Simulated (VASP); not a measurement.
# Ti in VASP: a series of runs, part 2 of 2

VASP 6.6.1. Earlier steps stand in the parts before.

## 4. Single point, PBE, collinear spin

This run uses another cell than the first one, of 17.63 Å³/atom.

The input, INCAR:

```
SYSTEM = Ti
ALGO = Normal
EDIFF = 1E-6
ENCUT = 520
GGA = PE
ISIF = 2
ISMEAR = 0
ISPIN = 2
LASPH = .True.
LCHARG = .False.
LMAXMIX = 4
LORBIT = 11
LREAL = .False.
LWAVE = .False.
MAGMOM = 1
NBANDS = 16
NELM = 150
PREC = Accurate
SIGMA = 0.1
```

The input, KPOINTS:

```
k-points
0
Gamma
  6 6 6
  0 0 0
```

The input, POSCAR:

```
Ti
1.0
    2.7382641783      0.0000000000      0.0000000000
   -1.3691320891      2.3714063407      0.0000000000
    0.0000000000      0.0000000000      2.7152711686
Ti
1
Direct
    0.0000000000      0.0000000000      0.0000000000
```

Potentials or basis: VASP PAW PBE potentials, release 64 (Ti_sv).

Launch:

```
cat potpaw_PBE.64/Ti_sv/POTCAR > POTCAR
mpirun -np 1 vasp_std > vasp.out
```

OUTCAR:

```text
SYSTEM = Ti
   EDIFF = 1E-6
   ENCUT = 520
   GGA = PE
   ISIF = 2
   ISMEAR = 0
   ISPIN = 2
   LASPH = .True.
   LORBIT = 11
   LREAL = .False.
   NELM = 150
   PREC = Accurate

 ion  position               nearest neighbor table
   1  0.000  0.000  0.000-

  LATTYP: Found a hexagonal cell.
 ALAT       =     2.7382641783
 C/A-ratio  =     0.9916030711

  Lattice vectors:

 A1 = (   2.7382641783,   0.0000000000,   0.0000000000)
 A2 = (  -1.3691320891,   2.3714063407,   0.0000000000)
 A3 = (   0.0000000000,   0.0000000000,   2.7152711686)

Analysis of symmetry for initial positions (statically):
=====================================================================
 Subroutine PRICEL returns:
 Original cell was already a primitive cell.

 Routine SETGRP: Setting up the symmetry group for a
 hexagonal supercell.

 Subroutine GETGRP returns: Found 24 space group operations
 (whereof 24 operations were pure point group operations)
 out of a pool of 24 trial point group operations.

The static configuration has the point symmetry D_6h.

Analysis of symmetry for dynamics (positions and initial velocities):
=====================================================================
 Subroutine PRICEL returns:
 Original cell was already a primitive cell.

 Routine SETGRP: Setting up the symmetry group for a
 hexagonal supercell.

 Subroutine GETGRP returns: Found 24 space group operations
 (whereof 24 operations were pure point group operations)
 out of a pool of 24 trial point group operations.

The dynamic configuration has the point symmetry D_6h.

Analysis of structural, dynamic, and magnetic symmetry:
=====================================================================
 Subroutine PRICEL returns:
 Original cell was already a primitive cell.

 Routine SETGRP: Setting up the symmetry group for a
 hexagonal supercell.

 Subroutine GETGRP returns: Found 24 space group operations
 (whereof 24 operations were pure point group operations)
 out of a pool of 24 trial point group operations.

The overall configuration has the point symmetry D_6h.

 Subroutine INISYM returns: Found 24 space group operations
 (whereof 24 operations are pure point group operations),
 and found     1 'primitive' translations

----------------------------------------------------------------------------------------

                                     Primitive cell

  volume of cell :      17.6317

  direct lattice vectors                    reciprocal lattice vectors
     2.738264178  0.000000000  0.000000000     0.365194859  0.210845350  0.000000000
    -1.369132089  2.371406341  0.000000000     0.000000000  0.421690700  0.000000000
     0.000000000  0.000000000  2.715271169     0.000000000  0.000000000  0.368287341

  length of vectors
     2.738264178  2.738264178  2.715271169     0.421690700  0.421690700  0.368287341

  position of ions in fractional coordinates (direct lattice)
     0.000000000  0.000000000  0.000000000

  ion indices of the primitive-cell ions
   primitive index   ion index
                 1           1

----------------------------------------------------------------------------------------
[... 49 lines left out ...]
  0.166667  0.000000  0.500000      6.000000
  0.333333  0.000000  0.500000      6.000000
 [... further k-points ...]
   k-points           NKPTS =     28   k-points in BZ     NKDIM =     28   number of bands    NBANDS=     16
   number of dos      NEDOS =    301   number of ions     NIONS =      1
   total plane-waves  NPLWV =   8000
   dimension x,y,z NGX =    20 NGY =   20 NGZ =   20
   dimension x,y,z NGXF=    40 NGYF=   40 NGZF=   40
   ions per type =               1
   NGX,Y,Z   is equivalent  to a cutoff of  12.14, 12.14, 12.25 a.u.
   NGXF,Y,Z  is equivalent  to a cutoff of  24.28, 24.28, 24.49 a.u.
 SYSTEM =  Ti
   PREC   = accura    normal or accurate (medium, high low for compatibility)
   ISTART =      0    job   : 0-new  1-cont  2-samecut
   ICHARG =      2    charge: 1-file 2-atom 10-const
   ISPIN  =      2    spin polarized calculation?
   LNONCOLLINEAR =      F non collinear calculations
   LSORBIT =      F    spin-orbit coupling
   LASPH  =      T    aspherical Exc in radial PAW
   ENCUT  =  520.0 eV  38.22 Ry    6.18 a.u.   5.09  5.09  5.05*2*pi/ulx,y,z
   NELM   =    150;   NELMIN=  2; NELMDL= -5     # of ELM steps
   EDIFF  = 0.1E-05   stopping-criterion for ELM
   LREAL  =      F    real-space projection
   EDIFFG = 0.1E-04   stopping-criterion for IOM
   NSW    =      0    number of steps for IOM
   IBRION =     -1    ionic relax: 0-MD 1-quasi-New 2-CG
   NFREE  =      0    steps in history (QN), initial steepest desc. (CG)
   ISIF   =      2    stress and relaxation
   ISYM   =      2    0-nonsym 1-usesym 2-fastsym
   POTIM  = 0.5000    time-step for ionic-motion
   TEBEG  =    0.0;   TEEND  =   0.0 temperature during run
   PSTRESS=    0.0 pullay stress
   NELECT =      12.0000    total number of electrons
   NUPDOWN=      -1.0000    fix difference up-down
   EMIN   =  10.00;   EMAX   =-10.00  energy-range for DOS
   EFERMI =   0.00;   METHOD = LEGACY
   ISMEAR =     0;   SIGMA  =   0.10  broadening in eV -4-tet -1-fermi 0-gaus
   EFERMI_NEDOS =   21; number of points for ismear=-14 and -15
   IALGO  =     38    algorithm
   IMIX   =      4    mixing-type and parameters
     AMIX     =   0.40;   BMIX     =  1.00
     AMIX_MAG =   1.60;   BMIX_MAG =  1.00
  volume/ion in A,a.u.               =      17.63       118.98
  Fermi-wavevector in a.u.,A,eV,Ry     =   1.440026  2.721255 28.214069  2.073676
  Thomas-Fermi vector in A             =   2.558816
   LORBIT       =     11    0 simple, 1 ext, 2 COOP (PROOUT), +10 PAW based schemes
   GGA     = PE    functional components
   LHFCALC =     F    Hartree Fock is set to
   AEXX    =    0.0000 exact exchange contribution
   IVDW    =     0    specifies the selected vdW correction
   LEPSILON=     F    determine dielectric tensor
   LRPA    =     F    only Hartree local field effects (RPA)
 spin polarized calculation
 Gauss-broadening in eV      SIGMA  =   0.10
  energy-cutoff  :      520.00
  volume of cell :       17.63
 maximum number of plane-waves:       489
   NGX = 11   NGY = 11   NGZ = 11

 number of electron      12.0000005 magnetization       0.0040699

 Free energy of the ion-electron system (eV)
  ---------------------------------------------------
  ext. energy  EPLUGINS =         0.00000000
  ---------------------------------------------------
  free energy    TOTEN  =        -7.47305920 eV

  energy without entropy =       -7.46819565  energy(sigma->0) =       -7.47062743

 E-fermi :   7.9364     XC(G=0): -11.3698

 val. band max:        7.9291175204   @ k =   0.1667   0.1667   0.1667
 cond. band min:       7.9374714259   @ k =   0.1667   0.1667   0.1667
 fundamental gap:      0.0083539056
 Fermi energy:         7.9364459269

 spin component 1

 k-point     1 :       0.0000    0.0000    0.0000
  band No.  band energies     occupation
      1     -48.6726      1.00000
      2     -24.6114      1.00000
      3     -24.3895      1.00000
      4     -24.3895      1.00000
      5       2.1019      1.00000
      6       6.6145      1.00000
[... 435 lines left out ...]
      5       5.8112      1.00000
      6       7.0871      1.00000
[... 8 lines left out ...]
     15      30.1777      0.00000
     16      30.1810      0.00000

 [... further k-points ...]

 spin component 2

 k-point     1 :       0.0000    0.0000    0.0000
  band No.  band energies     occupation
      1     -48.6695      1.00000
      2     -24.6063      1.00000
      3     -24.3875      1.00000
      4     -24.3875      1.00000
      5       2.1037      1.00000
      6       6.6234      1.00000
[... 435 lines left out ...]
      5       5.8117      1.00000
      6       7.0906      1.00000
[... 8 lines left out ...]
     15      30.1777      0.00000
     16      30.1837      0.00000

 [... further k-points ...]
[... 5 lines left out ...]
  --------------------------------------------------------------------------------------
  -------------------------------------------------------------------------------------
  Total       -0.0639956     -0.0639956      0.1024148     -0.0000000      0.0000000      0.0000000
  in kB       -5.8152235     -5.8152235      9.3063328     -0.0000000      0.0000000      0.0000000
  external PRESSURE =      -0.7747048 kB  Pullay stress =       0.0000000 kB

 VOLUME and BASIS-vectors are now :
 -----------------------------------------------------------------------------
  energy-cutoff  :      520.00
  volume of cell :       17.63
      direct lattice vectors                 reciprocal lattice vectors
     2.738264178  0.000000000  0.000000000     0.365194859  0.210845350  0.000000000
    -1.369132089  2.371406341  0.000000000     0.000000000  0.421690700  0.000000000
     0.000000000  0.000000000  2.715271169     0.000000000  0.000000000  0.368287341

 POSITION                                       TOTAL-FORCE (eV/Angst)
 -----------------------------------------------------------------------------------
      0.00000      0.00000      0.00000         0.000000      0.000000      0.000000
 -----------------------------------------------------------------------------------
    total drift:                               -0.000000     -0.000000     -0.000000

  FREE ENERGIE OF THE ION-ELECTRON SYSTEM (eV)
  ---------------------------------------------------
  free  energy   TOTEN  =        -7.4730592044 eV

  energy  without entropy=       -7.4681956547  energy(sigma->0) =       -7.47062743

 total charge

# of ion       s       p       d       tot
------------------------------------------
    1        2.252   6.091   1.991  10.334

 magnetization (x)

# of ion       s       p       d       tot
------------------------------------------
    1        0.000   0.000   0.003   0.003
```

stdout:

```text
POSCAR found type information on POSCAR Ti
 POSCAR found :  1 types and       1 ions
 scaLAPACK will be used
 LDA part: xc-table for (Slater+PW92), standard interpolation
 POSCAR, INCAR and KPOINTS ok, starting setup
 FFT: planning ... GRIDC
 FFT: planning ... GRID_SOFT
 FFT: planning ... GRID
 WAVECAR not read
 entering main loop
```

It took 7.8 s on 1 thread of AMD EPYC 9R45 (Zen 5), shared host; peak memory 0.1 GiB.

What came out:

```
Free energy                                           : -7.4731 eV
Pressure                                              : -0.1 GPa
Band gap on the k mesh                                : zero (filled and empty bands overlap)
Net moment                                            : 0.00 μB per cell
Valence electrons inside the program's atomic spheres : Ti 10.33
```

Stress tensor (GPa, compression positive):
```
-0.58  0.00  0.00
 0.00 -0.58  0.00
 0.00  0.00  0.93
```

Levels at points of the mesh, in eV from the Fermi level:
Spin up:
```tsv
k point	band 2	band 3	band 4	band 5	band 6	band 7	band 8	band 9	band 10	band 11
(0.00, 0.00, 0.00)	-32.55	-32.33	-32.33	-5.83	-1.32	1.11	1.11	3.86	3.86	14.42
(0.50, 0.00, 0.00)	-33.21	-32.53	-32.44	-2.43	-0.44	0.90	1.76	3.45	4.33	8.37
(0.00, 0.00, 0.50)	-33.23	-32.27	-32.27	-2.31	-0.62	1.50	1.50	2.50	2.50	6.79
(0.50, 0.00, 0.50)	-33.11	-33.06	-32.46	-2.44	-1.17	1.67	4.44	4.63	6.02	6.17
```
Spin down:
```tsv
k point	band 3	band 4	band 5	band 6	band 7	band 8	band 9	band 10
(0.00, 0.00, 0.00)	-32.32	-32.32	-5.83	-1.31	1.11	1.11	3.86	3.86
(0.50, 0.00, 0.00)	-32.52	-32.44	-2.43	-0.43	0.90	1.77	3.45	4.34
(0.00, 0.00, 0.50)	-32.27	-32.27	-2.31	-0.62	1.51	1.51	2.50	2.50
(0.50, 0.00, 0.50)	-33.05	-32.46	-2.44	-1.16	1.67	4.44	4.64	6.02
```

Caveat: the k points lie up to 0.44 Å⁻¹ apart, too coarse for converged energies and pressures of a metal.

## 5. Summary

```tsv
spin	cell	k mesh	gap on the mesh (eV)	pressure (GPa)
off	a = 2.905, b = 2.905, c = 2.426 Å, angles 90.0, 90.0, 120.1°, 1 atom	4 × 4 × 8	none	-0.1
off	a = 2.738, b = 2.738, c = 2.715 Å, angles 90.0, 90.0, 120.0°, 1 atom	6 × 6 × 8	none	-0.1
collinear	a = 2.738, b = 2.738, c = 2.715 Å, angles 90.0, 90.0, 120.0°, 1 atom	6 × 6 × 6	none	-0.1
```

Alike in all rows: task single point; level PBE; potentials or basis VASP PAW PBE potentials, release 64 (Ti_sv); cutoff (eV) 520; smearing gaussian 0.1 eV.

Caveats: all runs use coarse meshes.

Total energies depend on the potentials used, so only differences within one code and one set of settings carry meaning.

The gap in the log of VASP goes by the Fermi energy; the results here count the filled bands.